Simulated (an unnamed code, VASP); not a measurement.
One calculation of ZrO2, two programs

File INCAR:

```
SYSTEM = ZrO2
ALGO = Normal
EDIFF = 1E-6
ENCUT = 600
GGA = PE
GGA_COMPAT = .False.
ISIF = 2
ISMEAR = -1
LASPH = .True.
LCHARG = .False.
LREAL = .False.
LWAVE = .False.
NBANDS = 114
NELM = 120
PREC = Accurate
SIGMA = 0.01
```

KPOINTS

```
k-points
0
Gamma
  2 2 2
  0 0 0
```

Contents of POSCAR:

```
ZrO2
1.0
   -3.6208091400      3.6208091400      5.2841687450
    3.6208091400     -3.6208091400      5.2841687450
    3.6208091400      3.6208091400     -5.2841687450
Zr O
8 16
Direct
    0.0000000000      0.0000000000      0.0000000000
    0.0000000000      0.5000000000      0.5000000000
    0.5000000000      0.0000000000      0.5000000000
    0.5000000000      0.5000000000      0.0000000000
    0.0000000000      0.0000000000      0.5000000000
    0.0000000000      0.5000000000      0.0000000000
    0.5000000000      0.0000000000      0.0000000000
    0.5000000000      0.5000000000      0.5000000000
    0.4037429400      0.1537429400      0.2500000000
    0.4037429400      0.6537429400      0.7500000000
    0.9037429400      0.1537429400      0.7500000000
    0.9037429400      0.6537429400      0.2500000000
    0.1537429400      0.4037429400      0.7500000000
    0.1537429400      0.9037429400      0.2500000000
    0.6537429400      0.4037429400      0.2500000000
    0.6537429400      0.9037429400      0.7500000000
    0.3462570600      0.0962570600      0.7500000000
    0.3462570600      0.5962570600      0.2500000000
    0.8462570600      0.0962570600      0.2500000000
    0.8462570600      0.5962570600      0.7500000000
    0.0962570600      0.3462570600      0.2500000000
    0.0962570600      0.8462570600      0.7500000000
    0.5962570600      0.3462570600      0.7500000000
    0.5962570600      0.8462570600      0.2500000000
```

Input for the unnamed code:

```yaml
crystal:
  lattice:
    - [-3.62080914, 3.62080914, 5.284168745]
    - [3.62080914, -3.62080914, 5.284168745]
    - [3.62080914, 3.62080914, -5.284168745]
  atoms:
    - { symbol: Zr, position: [0.0, 0.0, 0.0] }
    - { symbol: Zr, position: [0.0, 0.5, 0.5] }
    - { symbol: Zr, position: [0.5, 0.0, 0.5] }
    - { symbol: Zr, position: [0.5, 0.5, 0.0] }
    - { symbol: Zr, position: [0.0, 0.0, 0.5] }
    - { symbol: Zr, position: [0.0, 0.5, 0.0] }
    - { symbol: Zr, position: [0.5, 0.0, 0.0] }
    - { symbol: Zr, position: [0.5, 0.5, 0.5] }
    - { symbol: O, position: [0.40374294, 0.15374294, 0.25] }
    - { symbol: O, position: [0.40374294, 0.65374294, 0.75] }
    - { symbol: O, position: [0.90374294, 0.15374294, 0.75] }
    - { symbol: O, position: [0.90374294, 0.65374294, 0.25] }
    - { symbol: O, position: [0.15374294, 0.40374294, 0.75] }
    - { symbol: O, position: [0.15374294, 0.90374294, 0.25] }
    - { symbol: O, position: [0.65374294, 0.40374294, 0.25] }
    - { symbol: O, position: [0.65374294, 0.90374294, 0.75] }
    - { symbol: O, position: [0.34625706, 0.09625706, 0.75] }
    - { symbol: O, position: [0.34625706, 0.59625706, 0.25] }
    - { symbol: O, position: [0.84625706, 0.09625706, 0.25] }
    - { symbol: O, position: [0.84625706, 0.59625706, 0.75] }
    - { symbol: O, position: [0.09625706, 0.34625706, 0.25] }
    - { symbol: O, position: [0.09625706, 0.84625706, 0.75] }
    - { symbol: O, position: [0.59625706, 0.34625706, 0.75] }
    - { symbol: O, position: [0.59625706, 0.84625706, 0.25] }
basis:
  ecutwfc: 420.0
  ecutrho_ratio: 4
  xc_grid: 2
  fft_grid_basis: typed
  precision: f64
kpoints:
  mp_grid: { grid: [2, 2, 2] }
hamiltonian:
  pseudopotentials: { kind: paw, paw: { folder: soft_1 } }
scf:
  max_iter: 80
  self_checks: high
  occupations: { method: fermi_dirac, width: 0.01 }
output:
  forces: true
checkpoint:
  write: "../host.point.run"
  compress: false
  write_wavefunctions: true
  write_every: 100000
```

Alike in both runs: task single point; functional PBE; k mesh 2 × 2 × 2; occupations fermi-dirac, width 0.01 eV; no spin polarisation.

|  | VASP | unnamed code |
| --- | --- | --- |
| version | VASP 6.6.1 | unnamed code |
| potentials or method | VASP PAW PBE potentials, release 64 (Zr_sv, O) | plane-wave PAW DFT |
| plane-wave cutoff (eV) | 600 | 420 |
| valence electrons in the cell | 192 | 192 |

```tsv
	VASP	unnamed code	unnamed code less VASP
gap on the k mesh at the Fermi level (eV)	4.03	4.05	+0.013
rms of the force components (eV/Å)	0.013	0.000	-0.0125
```

Atom by atom the forces differ by 0.013 eV/Å (rms over components). The functional is the same, so the differences come from potentials, cutoffs and numerics.

The k mesh is coarse, so the values compare programs but aren't converged.

Run times:

|  | unnamed code | VASP |
| --- | --- | --- |
| wall time | 1.7 s | not given |
| run on | 4 threads | 1 core |
| processor | AMD EPYC 7R13 (Zen 3) | Intel Xeon 8259CL |
| GPUs | 1 NVIDIA H100 GPU | none |
| launch command | not recorded | `mpirun -np 1 vasp_std > vasp.out` |

Each run was timed once on a shared host, so it is rough. A run may also have computed things that aren't shown. The unnamed code was a development build. These times show the scale of the cost.
